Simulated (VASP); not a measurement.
A run of VASP 6.6.1 is set up as follows.

The input INCAR:

```
SYSTEM = ThH
ALGO = Normal
EDIFF = 1E-6
ENCUT = 500
GGA = PS
GGA_COMPAT = .FALSE.
ISIF = 2
ISMEAR = 0
LASPH = .TRUE.
LCHARG = .FALSE.
LMAXMIX = 6
LREAL = .FALSE.
LWAVE = .FALSE.
NBANDS = 14
NELM = 200
PREC = Accurate
SIGMA = 0.05
```

The input KPOINTS:

```
k-points
0
G
  6 6 6
  0 0 0
```

File POSCAR:

```
ThH
1.0
    0.0000000000      2.8264166544      2.8264166544
    2.8264166544      0.0000000000      2.8264166544
    2.8264166544      2.8264166544      0.0000000000
Th H
1 1
Direct
    0.5000000000      0.5000000000      0.5000000000
    0.0000000000      0.0000000000      0.0000000000
```

Potentials or basis: VASP PAW PBE potentials, release 64 (Th, H).

The run is started by

```sh
$ cat potpaw_PBE.64/Th/POTCAR potpaw_PBE.64/H/POTCAR > POTCAR
$ mpirun -np 1 vasp_std > vasp.out
```

Question: What does it give for the pressure?

Answer: -15.6 GPa.

Question: Estimate the band gap on the k mesh.

Answer: Zero (an odd number of electrons rules out a gap without spin polarisation).

Caveat: the cell stands under tension; the PAW data sets were made with another functional, which shifts forces and pressure a little; spin-orbit coupling is left out, which moves the levels of the heavy elements; an odd number of electrons without spin polarisation forces a metal; a magnetic or distorted state may lie lower.

Time and hardware: the PBEsol single point behind this (2 atoms in its input) took 11 s of wall time on one MPI rank of AMD EPYC 7R13 (Zen 3). The host was shared with other jobs, which can slow a run.
